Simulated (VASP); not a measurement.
Here is a VASP 6.6.1 calculation.

File INCAR:

```
PREC     = Accurate       # precision mode
ENCUT    = 400            # plane-wave cutoff, eV
EDIFF    = 1E-6           # SCF threshold, eV
ISMEAR   = 0              # smearing method
SIGMA    = 0.1            # smearing width, eV
LREAL    = F              # projectors in reciprocal space
LASPH    = T              # aspherical terms in the spheres
NELM     = 120            # most SCF steps
ALGO     = Normal         # electronic algorithm
ISIF     = 2              # what is computed and relaxed
LWAVE    = F              # write WAVECAR
LCHARG   = T              # write CHGCAR
GGA      = PS             # functional
LELF     = T              # ELF
LVHAR    = T            
NBANDS   = 12             # bands
GGA_COMPAT= F
```

File KPOINTS:

```
Automatic mesh
0
Gamma
  10 10 10
```

The input POSCAR:

```
In
1.0
    4.2197300000      0.0000000000      0.0000000000
    0.0000000000      4.2197300000      0.0000000000
   -2.1098650000     -2.1098650000      4.0947720000
In
1
Direct
    0.0000000000      0.0000000000      0.0000000000
```

Potentials or basis: VASP PAW PBE potentials, release 64 (In_d).

Command:

```bash
$ cat potpaw_PBE.64/In_d/POTCAR > POTCAR
$ mpirun -np 1 vasp_std > vasp.out
```

Problem. What does it give for the band gap on the k mesh?

Solution. Zero (an odd number of electrons rules out a gap without spin polarisation).

Problem. Estimate the pressure.

Solution. -3.3 GPa.

Stress tensor (GPa, compression positive):
```
-3.66  0.00  0.00
 0.00 -3.66  0.00
 0.00  0.00 -2.54
```

Caveat: the PAW data sets were made with another functional, which shifts forces and pressure a little; spin-orbit coupling is left out, which moves the levels of the heavy elements.

The PBEsol single point behind this took 44 s (wall time) on one MPI rank of Intel Xeon (Emerald Rapids). The host was shared, so the time is rough.
